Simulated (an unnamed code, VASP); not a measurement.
# MgTl2 in VASP and in the unnamed code

```
Mg Tl
1.0
     0.00000    4.26354    4.26354
     4.26354    0.00000    4.26354
     4.26354    4.26354    0.00000
Mg Tl
2 4
Direct
  0.00000 0.00000 0.00000
  0.25000 0.25000 0.25000
  0.62500 0.62500 0.62500
  0.12500 0.62500 0.62500
  0.62500 0.62500 0.12500
  0.62500 0.12500 0.62500
```

Alike in both runs: task relaxation of cell and atoms; functional PBE; k mesh 4 × 4 × 4; occupations gaussian, width 0.1 eV; no spin polarisation.

|  | VASP | unnamed code |
| --- | --- | --- |
| version | VASP 6.6.1 | unnamed code |
| potentials or method | VASP PAW PBE potentials, release 64 (Mg_sv, Tl_d) | scalar-relativistic, plane waves, PAW |
| plane-wave cutoff (eV) | 840 | 420 |
| valence electrons in the cell | 72 | 72 |

|  | VASP | unnamed code | unnamed code less VASP |
| --- | --- | --- | --- |
| gap on the k mesh at the Fermi level, each at its own relaxed structure (eV) | none | none | - |
| relaxed volume (Å³/atom) | 30.96 | 30.69 | -0.262 |
| relaxed length of the cell vector where the two differ most in proportion (Å) | 6.404 | 6.386 | -0.0181 |

A gap of «none» marks a metal or a gap that the smearing closes.

Spin-orbit coupling is off throughout. Noted on VASP's run: the volume moved by over 15 %.

Cost of the runs:

|  | VASP | unnamed code |
| --- | --- | --- |
| wall time | not given | 14 s |
| run on | 1 core | 1 thread |
| processor | Intel Xeon Platinum 8259CL (Skylake/Cascade Lake) | Arm Neoverse V2 |
| launch command | `mpirun -np 1 vasp_std > vasp.out` | `dft run input.yaml --threads 1 --pin off --max-ram 2560MiB --backend cpu --events-out ev --progress --plain --runs-dir out` |

Each time is that of a single run on a shared host, so it is rough. The unnamed code's time covers its whole relaxation, of 4 steps. The unnamed code was a development build. These times show the scale of the cost.
